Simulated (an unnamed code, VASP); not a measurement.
MnB4W: VASP beside the unnamed code

```
Mn B W
1.0
     3.00910    0.00000    0.00000
    -1.50455    2.60596    0.00000
     0.00000    0.00000    6.30928
Mn B W
1 4 1
Cartesian
  0.0000 0.0000 0.0000
  1.5046 0.8687 4.8201
  1.5046 0.8687 1.4892
  0.0000 1.7373 4.8201
  0.0000 1.7373 1.4892
  0.0000 0.0000 3.1546
```

Change from the starting cell: species swapped into the ZrTiS4 type (P-3m1, No. 164).

Alike in both runs: functional PBE; k mesh 12 × 12 × 6; occupations gaussian, width 0.1 eV; collinear spin.

The unnamed code relaxed the structure, and its values are those at the end. VASP's run is a single point on that final structure, the one shown.

|  | VASP | unnamed code |
| --- | --- | --- |
| version | VASP 6.6.1 | unnamed code |
| potentials or method | VASP PAW PBE potentials, release 64 (Mn_pv, B, W_sv) | scalar-relativistic, plane waves, PAW |
| plane-wave cutoff (eV) | 500 | 420 |
| valence electrons in the cell | 39 | 41 |

|  | VASP | unnamed code | unnamed code less VASP |
| --- | --- | --- | --- |
| gap on the k mesh at the Fermi level (eV) | none | none | - |
| pressure (GPa) | 0.4 | 0.0 | -0.44 |
| rms of the force components (eV/Å) | 0.004 | 0.000 | -0.0036 |
| net moment per atom (μB) | 0.34 | 0.34 | 0.000 |
| size of the moment on the site where the two differ most (μB) | 2.11 | 2.01 | -0.095 |

Site moments also hang on the region over which each program counts them. A gap of «none» marks a metal or a gap that the smearing closes. The functional is the same, so the differences come from potentials, cutoffs and numerics. VASP's potentials hold 39 valence electrons a cell and the unnamed code's 41, so a difference there can come from the potentials and not from the codes.

Spin-orbit coupling is off throughout.

Time and hardware:

|  | VASP | unnamed code |
| --- | --- | --- |
| wall time | not given | 71 s |
| run on | 1 core | 1 thread |
| processor | virtual AMD Turin | Intel Xeon 6975P-C (Granite Rapids) |
| launch command | `mpirun -np 1 vasp_std > vasp.out` | `dft run input.yaml --threads 1 --pin off --max-ram 2560MiB --backend cpu --events-out ev --progress --plain --runs-dir out` |

Each run was timed once on a shared host, so it is rough. The unnamed code's time covers its whole relaxation, of 8 steps. The unnamed code was a development build.
